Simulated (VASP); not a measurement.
A run of VASP 6.6.1 is set up as follows.

Contents of INCAR:

```
SYSTEM = HfRu3
ALGO = Normal ; EDIFF = 1E-7
EDIFFG = -0.01 ; ENCUT = 600
GGA = PS ; IBRION = 2
ISIF = 3 ; ISMEAR = -1
LASPH = .True. ; LCHARG = .False.
LREAL = .False. ; LWAVE = .False.
NELM = 100 ; NSW = 60
PREC = Accurate ; SIGMA = 0.05
```

Contents of KPOINTS:

```
k-points
0
Gamma
  7 7 7
  0 0 0
```

File POSCAR:

```
HfRu3
1.0
    3.9557730000      0.0000000000      0.0000000000
    0.0000000000      3.9557730000      0.0000000000
    0.0000000000      0.0000000000      3.9557730000
Hf Ru
1 3
Direct
    0.0000000000      0.0000000000      0.0000000000
    0.0000000000      0.5000000000      0.5000000000
    0.5000000000      0.0000000000      0.5000000000
    0.5000000000      0.5000000000      0.0000000000
```

Potentials or basis: VASP PAW PBE potentials, release 64 (Hf_pv, Ru_pv).

Run with:

```bash
$ cat potpaw_PBE.64/Hf_pv/POTCAR potpaw_PBE.64/Ru_pv/POTCAR > POTCAR
$ mpirun -np 1 vasp_std > vasp.out
```

(1) What does it give for the relaxed volume?

(2) Predict the band gap on the k mesh.

## Answers

(1) 14.81 Å³/atom.

(2) zero (bands 26 and 27 overlap by 2.84 eV).

Caveat: the PAW data sets were made with another functional, which shifts forces and pressure a little; spin-orbit coupling is left out, which moves the levels of the heavy elements.

Cost: the PBEsol cell relaxation behind this (4 atoms in its input) took 55 s (wall time) on one MPI rank of Intel Xeon 8481C. The host was shared, so the time is rough.
